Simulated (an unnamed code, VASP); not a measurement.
One calculation of Al2P3, two programs

```
Al P
1.0
    -1.77643    3.07687    0.00000
    -3.55286    0.00000    0.00000
    -1.77643    1.02562    7.49883
Al P
2 3
Direct
  0.60323 0.60323 0.19032
  0.39677 0.39677 0.80968
  0.00000 0.00000 0.00000
  0.80362 0.80362 0.58915
  0.19638 0.19638 0.41085
```

Alike in both runs: task single point; functional PBE; k mesh 8 × 8 × 8; occupations gaussian, width 0.1 eV; no spin polarisation.

|  | VASP | unnamed code |
| --- | --- | --- |
| version | VASP 6.6.1 | unnamed code |
| potentials or method | VASP PAW PBE potentials, release 64 (Al, P) | scalar-relativistic, plane waves, PAW |
| plane-wave cutoff (eV) | 520 | 420 |
| valence electrons in the cell | 21 | 21 |

VASP gave:

```
gap on the k mesh at the Fermi level (eV)                     : none
pressure (GPa)                                                : 0.1
traceless stress, the component that is largest in VASP (GPa) : -1.02
rms of the force components (eV/Å)                            : 0.053
```

Which values does the unnamed code return?

gap on the k mesh at the Fermi level (eV): none; pressure (GPa): 0.2; traceless stress, the component that is largest in VASP (GPa): -1.02; rms of the force components (eV/Å): 0.049.

Atom by atom the forces differ by 0.005 eV/Å (rms over components). A gap of «none» marks a metal or a gap that the smearing closes.

Time and hardware:

- unnamed code: 2.4 s of wall time on 1 thread of an Intel Xeon 6975P-C (Granite Rapids), started by `dft run input.yaml --threads 1 --pin off --max-ram 2560MiB --backend cpu --events-out ev --progress --plain --runs-dir out`.

Each time is that of a single run on a host shared with other jobs, which can slow it. A run may also have computed things that aren't shown. The unnamed code was a development build. These times show the scale of the cost.
